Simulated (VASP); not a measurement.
Crystal: Pt.

```xyz
4
Lattice="2.7740 0.0000 0.0000 -1.3870 2.4024 0.0000 0.0000 0.0000 9.0600" Properties=species:S:1:pos:R:3 pbc="T T T"
Pt    0.0000    0.0000    0.0000
Pt    0.0000    0.0000    4.5300
Pt    0.0000    1.6016    2.2650
Pt    1.3870    0.8008    6.7950
```

This isn't the form of Pt at room conditions, which is fcc.

```yaml
Program: VASP 6.6.1
Task: relaxation of cell and atoms
Functional: PBE
Potentials_or_basis: VASP PAW PBE potentials, release 64 (Pt)
Cutoff: 600 eV
k_mesh: 13 × 13 × 4
Occupations: fermi-dirac, width 0.05 eV
Spin: collinear spin
Starting_moments: "[1.0, 1.0, 1.0, 1.0] μB"
```

At the start: pressure 10.1 GPa; volume 15.09 Å³/atom.

Problem. Where does the relaxation end?

Solution. Over 8 steps the energy falls by 20.1 meV/atom and the volume is 15.66 Å³/atom (+3.8 %); space group P6_3/mmc (No. 194, to 0.1 Å) before and after; moment 0.00 μB per cell.

Step by step:
```tsv
step	energy change (eV)	largest force (eV/Å)	pressure (GPa)	volume (Å³)
1	0.0000	0.0000	10.07	60.38
2	0.3304	0.0000	-18.30	69.05
3	-0.0716	0.0000	-0.55	62.78
4	-0.0717	0.0000	-0.24	62.70
5	-0.0779	0.0000	-0.09	62.67
6	-0.0804	0.0000	0.16	62.62
7	-0.0802	0.0000	-0.40	62.77
8	-0.0804	0.0000	0.01	62.66
```

Final structure:
```yaml
crystal:
  lattice:
    - [2.78256, 0.00000, 0.00000]
    - [-1.39128, 2.40977, 0.00000]
    - [0.00000, 0.00000, 9.34454]
  atoms:
    - { symbol: Pt, position: [0.00000, 0.00000, 0.00000] }
    - { symbol: Pt, position: [0.00000, 0.00000, 0.50000] }
    - { symbol: Pt, position: [0.33333, 0.66667, 0.25000] }
    - { symbol: Pt, position: [0.66667, 0.33333, 0.75000] }
```

Cost: the PBE cell relaxation behind this (4 atoms in its input) needed 7.8 min on one MPI rank of AMD EPYC 9R45 (Zen 5). The command was `mpirun -np 1 vasp_std > vasp.out`. The host was shared with other jobs.
